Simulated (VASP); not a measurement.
# Ga3As4Se (I-43m) in VASP: single point with PBE

Aim: the single point of Ga3As4Se with PBE.

All numbers are computed with VASP 6.6.1; they aren't measurements. Logs are shortened: lines on timing, memory, paths and dates and some standing lists are left out, and cuts for length are marked.

## (1) The cell of the first run

Symmetry: I-43m, No. 217, cubic system. The conventional cell has a = 6.915 Å, b = 6.915 Å, c = 6.915 Å, α = 90.00°, β = 90.00°, γ = 90.00°. Within 3.8 Å of Ga (site symmetry -42m) lie 8 As at 2.88 to 3.17 Å and 4 Ga at 3.46 Å and 2 Se at 3.46 Å. Within 3.6 Å of As (site symmetry 3m) lie 2 Se at 2.54 to 3.44 Å and 6 Ga at 2.88 to 3.17 Å and 6 As at 3.53 Å. Se (site symmetry -43m) has 8 As at 2.54 to 3.44 Å and 6 Ga at 3.46 Å within 3.5 Å.

The cell was generated, and may not be a known phase.

## (2) Single point, PBE

Contents of INCAR:

```
PREC = Accurate
ENCUT = 500
EDIFF = 1E-6
ISMEAR = 0
SIGMA = 0.2
LREAL = F
LASPH = T
NELM = 120
ALGO = Normal
ISIF = 2
LWAVE = F
LCHARG = F
GGA = PE
NBANDS = 42
GGA_COMPAT = F
```

Contents of KPOINTS:

```
regular mesh
0
Gamma
  3 3 3
```

Contents of POSCAR:

```
Ga3As4Se
1.0
   -3.4572602520      3.4572602520      3.4572602520
    3.4572602520     -3.4572602520      3.4572602520
    3.4572602520      3.4572602520     -3.4572602520
Ga As Se
3 4 1
Direct
    0.5000000000      0.5000000000      0.0000000000
    0.5000000000      0.0000000000      0.5000000000
    0.0000000000      0.5000000000      0.5000000000
    0.5751324034      0.5751324034      0.5751324034
    0.0000000000      0.0000000000      0.4248675966
    0.4248675966      0.0000000000      0.0000000000
    0.0000000000      0.4248675966      0.0000000000
    0.0000000000      0.0000000000      0.0000000000
```

Potentials or basis: VASP PAW PBE potentials, release 64 (Ga_d, As, Se).

Launch:

```bash
cat potpaw_PBE.64/Ga_d/POTCAR potpaw_PBE.64/As/POTCAR potpaw_PBE.64/Se/POTCAR > POTCAR
mpirun -np 1 vasp_std > vasp.out
```

OUTCAR:

```text
PREC = Accurate
   ENCUT = 500
   EDIFF = 1E-6
   ISMEAR = 0
   LREAL = F
   LASPH = T
   NELM = 120
   ISIF = 2
   GGA = PE

 ion  position               nearest neighbor table
   1  0.500  0.500  0.000-   4 2.88   5 2.88   6 2.88   7 2.88
   2  0.500  0.000  0.500-   4 2.88   7 2.88   6 2.88   5 2.88
   3  0.000  0.500  0.500-   4 2.88   6 2.88   7 2.88   5 2.88
   4  0.575  0.575  0.575-   8 2.54   2 2.88   3 2.88   1 2.88
   5  0.000  0.000  0.425-   8 2.54   3 2.88   2 2.88   1 2.88
   6  0.425  0.000  0.000-   8 2.54   2 2.88   1 2.88   3 2.88
   7  0.000  0.425  0.000-   8 2.54   3 2.88   1 2.88   2 2.88
   8  0.000  0.000  0.000-   4 2.54   5 2.54   6 2.54   7 2.54

  LATTYP: Found a body centered cubic cell.
 ALAT       =     6.9145205040

  Lattice vectors:

 A1 = (  -3.4572602520,   3.4572602520,   3.4572602520)
 A2 = (   3.4572602520,  -3.4572602520,   3.4572602520)
 A3 = (   3.4572602520,   3.4572602520,  -3.4572602520)

Analysis of symmetry for initial positions (statically):
=====================================================================
 Subroutine PRICEL returns:
 Original cell was already a primitive cell.

 Routine SETGRP: Setting up the symmetry group for a
 body centered cubic supercell.

 Subroutine GETGRP returns: Found 24 space group operations
 (whereof 24 operations were pure point group operations)
 out of a pool of 48 trial point group operations.

The static configuration has the point symmetry T_d .

Analysis of symmetry for dynamics (positions and initial velocities):
=====================================================================
 Subroutine PRICEL returns:
 Original cell was already a primitive cell.

 Routine SETGRP: Setting up the symmetry group for a
 body centered cubic supercell.

 Subroutine GETGRP returns: Found 24 space group operations
 (whereof 24 operations were pure point group operations)
 out of a pool of 48 trial point group operations.

The dynamic configuration has the point symmetry T_d .

 Subroutine INISYM returns: Found 24 space group operations
 (whereof 24 operations are pure point group operations),
 and found     1 'primitive' translations

----------------------------------------------------------------------------------------

                                     Primitive cell

  volume of cell :     165.2937

  direct lattice vectors                    reciprocal lattice vectors
    -3.457260252  3.457260252  3.457260252     0.000000000  0.144623188  0.144623188
     3.457260252 -3.457260252  3.457260252     0.144623188  0.000000000  0.144623188
     3.457260252  3.457260252 -3.457260252     0.144623188  0.144623188  0.000000000

  length of vectors
     5.988150411  5.988150411  5.988150411     0.204528074  0.204528074  0.204528074

  position of ions in fractional coordinates (direct lattice)
     0.500000000  0.500000000  0.000000000
     0.500000000  0.000000000  0.500000000
     0.000000000  0.500000000  0.500000000
     0.575132403  0.575132403  0.575132403
     0.000000000  0.000000000  0.424867597
     0.424867597  0.000000000  0.000000000
     0.000000000  0.424867597  0.000000000
     0.000000000  0.000000000  0.000000000

  ion indices of the primitive-cell ions
   primitive index   ion index
                 1           1
                 2           2
                 3           3
                 4           4
                 5           5
                 6           6
                 7           7
                 8           8

----------------------------------------------------------------------------------------

 KPOINTS: regular mesh

Automatic generation of k-mesh.
 Grid dimensions read from file:
 generate k-points for:    3    3    3

 Generating k-lattice:

  Cartesian coordinates                     Fractional coordinates (reciprocal lattice)
     0.000000000  0.048207729  0.048207729     0.333333333  0.000000000  0.000000000
     0.048207729  0.000000000  0.048207729     0.000000000  0.333333333  0.000000000
     0.048207729  0.048207729  0.000000000     0.000000000  0.000000000  0.333333333

  Length of vectors
     0.068176025  0.068176025  0.068176025

  Shift w.r.t. Gamma in fractional coordinates (k-lattice)
     0.000000000  0.000000000  0.000000000

 Subroutine IBZKPT returns following result:
 ===========================================

 Found      4 irreducible k-points:

 Following reciprocal coordinates:
            Coordinates               Weight
  0.000000  0.000000  0.000000      1.000000
  0.333333  0.000000  0.000000     12.000000
  0.333333  0.333333  0.000000      8.000000
 -0.333333  0.333333  0.333333      6.000000
   k-points           NKPTS =      4   k-points in BZ     NKDIM =      4   number of bands    NBANDS=     42
   number of dos      NEDOS =    301   number of ions     NIONS =      8
   total plane-waves  NPLWV = 110592
   dimension x,y,z NGX =    48 NGY =   48 NGZ =   48
   dimension x,y,z NGXF=    96 NGYF=   96 NGZF=   96
   ions per type =               3   4   1
   NGX,Y,Z   is equivalent  to a cutoff of  13.33, 13.33, 13.33 a.u.
   NGXF,Y,Z  is equivalent  to a cutoff of  26.65, 26.65, 26.65 a.u.
 SYSTEM =  unknown system
   PREC   = accura    normal or accurate (medium, high low for compatibility)
   ISTART =      0    job   : 0-new  1-cont  2-samecut
   ICHARG =      2    charge: 1-file 2-atom 10-const
   ISPIN  =      1    spin polarized calculation?
   LNONCOLLINEAR =      F non collinear calculations
   LSORBIT =      F    spin-orbit coupling
   LASPH  =      T    aspherical Exc in radial PAW
   ENCUT  =  500.0 eV  36.75 Ry    6.06 a.u.  10.92 10.92 10.92*2*pi/ulx,y,z
   NELM   =    120;   NELMIN=  2; NELMDL= -5     # of ELM steps
   EDIFF  = 0.1E-05   stopping-criterion for ELM
   LREAL  =      F    real-space projection
   EDIFFG = 0.1E-04   stopping-criterion for IOM
   NSW    =      0    number of steps for IOM
   IBRION =     -1    ionic relax: 0-MD 1-quasi-New 2-CG
   NFREE  =      0    steps in history (QN), initial steepest desc. (CG)
   ISIF   =      2    stress and relaxation
   ISYM   =      2    0-nonsym 1-usesym 2-fastsym
   POTIM  = 0.5000    time-step for ionic-motion
   TEBEG  =    0.0;   TEEND  =   0.0 temperature during run
   PSTRESS=    0.0 pullay stress
   NELECT =      65.0000    total number of electrons
   NUPDOWN=      -1.0000    fix difference up-down
   EMIN   =  10.00;   EMAX   =-10.00  energy-range for DOS
   EFERMI =   0.00;   METHOD = LEGACY
   ISMEAR =     0;   SIGMA  =   0.20  broadening in eV -4-tet -1-fermi 0-gaus
   EFERMI_NEDOS =   21; number of points for ismear=-14 and -15
   IALGO  =     38    algorithm
   IMIX   =      4    mixing-type and parameters
     AMIX     =   0.40;   BMIX     =  1.00
     AMIX_MAG =   1.60;   BMIX_MAG =  1.00
  volume/ion in A,a.u.               =      20.66       139.43
  Fermi-wavevector in a.u.,A,eV,Ry     =   1.199390  2.266519 19.572487  1.438537
  Thomas-Fermi vector in A             =   2.335254
   LORBIT       =      0    0 simple, 1 ext, 2 COOP (PROOUT), +10 PAW based schemes
   GGA     = PE    functional components
   LHFCALC =     F    Hartree Fock is set to
   AEXX    =    0.0000 exact exchange contribution
   IVDW    =     0    specifies the selected vdW correction
   LEPSILON=     F    determine dielectric tensor
   LRPA    =     F    only Hartree local field effects (RPA)
 non-spin polarized calculation
 Gauss-broadening in eV      SIGMA  =   0.20
  energy-cutoff  :      500.00
  volume of cell :      165.29
 maximum number of plane-waves:      4232
 NGX is ok and might be reduce to    48
   NGX = 21   NGY = 21   NGZ = 21

 number of electron      65.0000038 magnetization

 Free energy of the ion-electron system (eV)
  ---------------------------------------------------
  ext. energy  EPLUGINS =         0.00000000
  ---------------------------------------------------
  free energy    TOTEN  =       -29.31551755 eV

  energy without entropy =      -29.16424201  energy(sigma->0) =      -29.23987978

 E-fermi :   5.3498     XC(G=0): -10.4216

 val. band max:        5.3051040534   @ k =  -0.3333   0.3333   0.3333
 cond. band min:       5.4071994408   @ k =   0.3333   0.3333   0.0000
 fundamental gap:      0.1020953875
 Fermi energy:         5.3497526086

 k-point     1 :       0.0000    0.0000    0.0000
  band No.  band energies     occupation
      1     -10.0144      2.00000
      2      -9.5535      2.00000
      3      -9.5535      2.00000
      4      -9.5535      2.00000
      5      -9.5306      2.00000
      6      -9.5306      2.00000
[... 34 lines left out ...]
     41      10.9839      0.00000
     42      10.9903      0.00000

 k-point     2 :       0.3333    0.0000    0.0000
  band No.  band energies     occupation
      1      -9.8284      2.00000
      2      -9.5393      2.00000
      3      -9.5296      2.00000
      4      -9.5294      2.00000
      5      -9.5248      2.00000
      6      -9.5099      2.00000
[... 34 lines left out ...]
     41       9.5599      0.00000
     42       9.8484      0.00000

 k-point     3 :       0.3333    0.3333    0.0000
  band No.  band energies     occupation
      1      -9.7335      2.00000
      2      -9.5173      2.00000
      3      -9.5167      2.00000
      4      -9.5127      2.00000
      5      -9.5127      2.00000
      6      -9.5020      2.00000
[... 34 lines left out ...]
     41       8.8892      0.00000
     42       9.4677      0.00000

 k-point     4 :      -0.3333    0.3333    0.3333
  band No.  band energies     occupation
      1      -9.7503      2.00000
      2      -9.5351      2.00000
      3      -9.5287      2.00000
      4      -9.5211      2.00000
      5      -9.5211      2.00000
      6      -9.5050      2.00000
[... 34 lines left out ...]
     41       8.3340      0.00000
     42       9.7220      0.00000

------------------------ aborting loop because EDIFF is reached ----------------------------------------

  FORCE on cell =-STRESS in cart. coord.  units (eV):
  Direction    XX          YY          ZZ          XY          YZ          ZX
  --------------------------------------------------------------------------------------
  -------------------------------------------------------------------------------------
  Total       -0.4830438     -0.4830438     -0.4830438      0.0000000      0.0000000     -0.0000000
  in kB       -4.6821020     -4.6821020     -4.6821020      0.0000000      0.0000000     -0.0000000
  external PRESSURE =      -4.6821020 kB  Pullay stress =       0.0000000 kB

 VOLUME and BASIS-vectors are now :
 -----------------------------------------------------------------------------
  energy-cutoff  :      500.00
  volume of cell :      165.29
      direct lattice vectors                 reciprocal lattice vectors
    -3.457260252  3.457260252  3.457260252     0.000000000  0.144623188  0.144623188
     3.457260252 -3.457260252  3.457260252     0.144623188  0.000000000  0.144623188
     3.457260252  3.457260252 -3.457260252     0.144623188  0.144623188  0.000000000

 POSITION                                       TOTAL-FORCE (eV/Angst)
 -----------------------------------------------------------------------------------
      0.00000      0.00000      3.45726        -0.000000      0.000000     -0.000000
      0.00000      3.45726      0.00000        -0.000000      0.000000     -0.000000
      3.45726      0.00000      0.00000        -0.000000      0.000000     -0.000000
      1.98838      1.98838      1.98838         0.015070      0.015070      0.015070
      1.46888      1.46888     -1.46888        -0.015070     -0.015070      0.015070
     -1.46888      1.46888      1.46888         0.015070     -0.015070     -0.015070
      1.46888     -1.46888      1.46888        -0.015070      0.015070     -0.015070
      0.00000      0.00000      0.00000        -0.000000      0.000000     -0.000000
 -----------------------------------------------------------------------------------
    total drift:                               -0.000004     -0.000004     -0.000005

  FREE ENERGIE OF THE ION-ELECTRON SYSTEM (eV)
  ---------------------------------------------------
  free  energy   TOTEN  =       -29.3155175546 eV

  energy  without entropy=      -29.1642420059  energy(sigma->0) =      -29.23987978
```

Run time: 76 s. Hardware: 1 thread of Intel Xeon 8481C, shared host; peak memory 0.32 GiB.

Results:

```yaml
Free_energy: -29.3155 eV
Pressure: -0.5 GPa
Largest_force: 0.026 eV/Å
Band_gap_on_the_k_mesh: zero (an odd number of electrons rules out a gap without spin polarisation)
```

Forces on the atoms (eV/Å):
```
Ga   0.000  0.000  0.000
Ga   0.000  0.000  0.000
Ga   0.000  0.000  0.000
As   0.015  0.015  0.015
As  -0.015 -0.015  0.015
As   0.015 -0.015 -0.015
As  -0.015  0.015 -0.015
Se   0.000  0.000  0.000
```

Caveat: the k points lie up to 0.43 Å⁻¹ apart, too coarse for converged energies and pressures of a metal; an odd number of electrons without spin polarisation forces a metal; a magnetic or distorted state may lie lower.

The gap in the log of VASP goes by the Fermi energy; the results here count the filled bands.